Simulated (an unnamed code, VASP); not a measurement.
## Hf: VASP beside the unnamed code

```
Hf
1.0
     0.00000    2.22000    2.15340
     2.22000    0.00000    2.15340
     2.22000    2.22000    0.00000
Hf
1
Direct
  0.00000 0.00000 0.00000
```

Change from the starting cell: strain -0.0300 x Voigt [0, 0, 1, 0, 0, 0], atoms carried along.

Alike in both runs: task single point; functional r2SCAN; k mesh 18 × 18 × 18; occupations gaussian, width 0.15 eV; no spin polarisation.

```csv
,VASP,unnamed code
version,VASP 6.6.1,unnamed code
potentials or method,"VASP PAW PBE potentials, release 64 (Hf_pv)","scalar-relativistic, plane waves, PAW"
plane-wave cutoff (eV),520,500
valence electrons in the cell,10,26
```

The unnamed code gave:

| Item | Value |
| --- | --- |
| gap on the k mesh at the Fermi level (eV) | none |
| pressure (GPa) | 6.2 |
| traceless stress, the component that is largest in VASP (GPa) | 1.14 |

**Question.** Which values does VASP return?

**Answer.** gap on the k mesh at the Fermi level (eV): none; pressure (GPa): 5.7; traceless stress, the component that is largest in VASP (GPa): 1.14.

VASP's potentials were made for PBE, not for r2SCAN. A gap of «none» marks a metal or a gap that the smearing closes. VASP's potentials hold 10 valence electrons a cell and the unnamed code's 26, so a difference there can come from the potentials and not from the codes.

Spin-orbit coupling is off throughout.

Cost of the runs:

- unnamed code: 19 s of wall time on 1 thread of an Arm Neoverse V1, started by `dft run input.yaml --threads 1 --pin off --max-ram 2560MiB --backend cpu --events-out ev --progress --plain --runs-dir out`.

Each run was timed once on a host shared with other jobs, which can slow it. A run may also have computed things that aren't shown. The unnamed code was a development build.
